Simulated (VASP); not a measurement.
CdSnO2:

```xyz
4
Lattice="3.8190 0.0000 0.0000 -1.9095 3.3073 0.0000 0.0000 0.0000 6.2464" Properties=species:S:1:pos:R:3 pbc="T T T"
Cd    0.0000    0.0000    6.1482
Sn    0.0000    2.2049    2.4182
O     0.0000    2.2049    4.7639
O     1.9095    1.1024    1.4423
```

The cell was generated, and may not be a known phase.

```yaml
Program: VASP 6.6.1
Task: relaxation of cell and atoms
Functional: PBE
Potentials_or_basis: VASP PAW PBE potentials, release 64 (Cd, Sn_d, O)
Cutoff: 600 eV
k_mesh: 4 × 4 × 3
Occupations: gaussian, width 0.15 eV
Spin: no spin polarisation
```

At the start: pressure -8.8 GPa; volume 19.72 Å³/atom.

Question: Where does the relaxation end?

Answer: Over 12 steps the energy falls by 224.3 meV/atom and the volume is 17.04 Å³/atom (-13.6 %); space group P3m1 (No. 156, to 0.1 Å) before and after.

Step by step:
```csv
step,energy change (eV),largest force (eV/Å),pressure (GPa),volume (Å³)
1,0.0000,1.9322,-8.84,78.90
2,-0.6614,1.1209,1.45,67.05
3,-0.6626,1.0710,2.22,66.52
4,-0.7791,0.7955,0.68,67.36
5,-0.8371,0.4386,-1.08,68.53
6,-0.8781,0.0661,0.22,67.42
7,-0.8807,0.1111,0.84,67.04
8,-0.8886,0.1233,-0.32,68.03
9,-0.8893,0.1237,-0.77,68.46
10,-0.8949,0.0989,-0.27,68.20
11,-0.8962,0.1114,0.14,68.00
12,-0.8973,0.0527,-0.10,68.15
```

Final structure:
```xyz
4
Lattice="3.6178 0.0000 0.0000 -1.8089 3.1331 0.0000 0.0000 0.0000 6.0123" Properties=species:S:1:pos:R:3 pbc="T T T"
Cd    0.0000    0.0000    5.5891
Sn    0.0000    2.0887    2.4616
O     0.0000    2.0887    4.7974
O     1.8089    1.0444    1.3710
```

Caveat: the k points lie up to 0.50 Å⁻¹ apart in the final cell; the relaxation stopped at a loose force limit of 0.08 eV/Å, so its end isn't a converged minimum.

Run time: the PBE cell relaxation behind this (4 atoms in its input) took 4.1 min of wall time on one MPI rank of AMD EPYC (Zen 3). The command was `mpirun -np 1 vasp_std > vasp.out`. The host was shared with other jobs, which can slow a run.
